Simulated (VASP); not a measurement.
Si6Ge, 7 atoms in the cell. The typed cell holds 7 atoms: a = 5.228 Å, b = 5.228 Å, c = 4.908 Å, α = 90.00°, β = 90.00°, γ = 120.00°. The cell was generated, and may not be a known phase.

- Program: VASP 6.6.1
- Task: single point
- Functional: PBE
- Potentials or basis: VASP PAW PBE potentials, release 64 (Si, Ge_d)
- Cutoff: 500 eV
- k mesh: 4 × 4 × 3
- Occupations: gaussian, width 0.2 eV
- Spin: no spin polarisation
- Dipole correction: no
- Further INCAR settings: ALGO = Normal; EDIFF = 1e-06; NBANDS = 28

Potentials or basis: VASP PAW PBE potentials, release 64 (Si, Ge_d).

The run is started by

```console
$ cat potpaw_PBE.64/Si/POTCAR potpaw_PBE.64/Ge_d/POTCAR > POTCAR
$ mpirun -np 1 vasp_std > vasp.out
```

Hardware: 1 thread of Intel(R) Xeon(R) Processor (Emerald Rapids), on a shared host.

Problem. How long does it take, and how much memory?

Solution. It took 37 s on 1 thread of Intel(R) Xeon(R) Processor (Emerald Rapids), on a shared host, peak memory 0.23 GiB. Counts: scf iterations 14, k points 8.
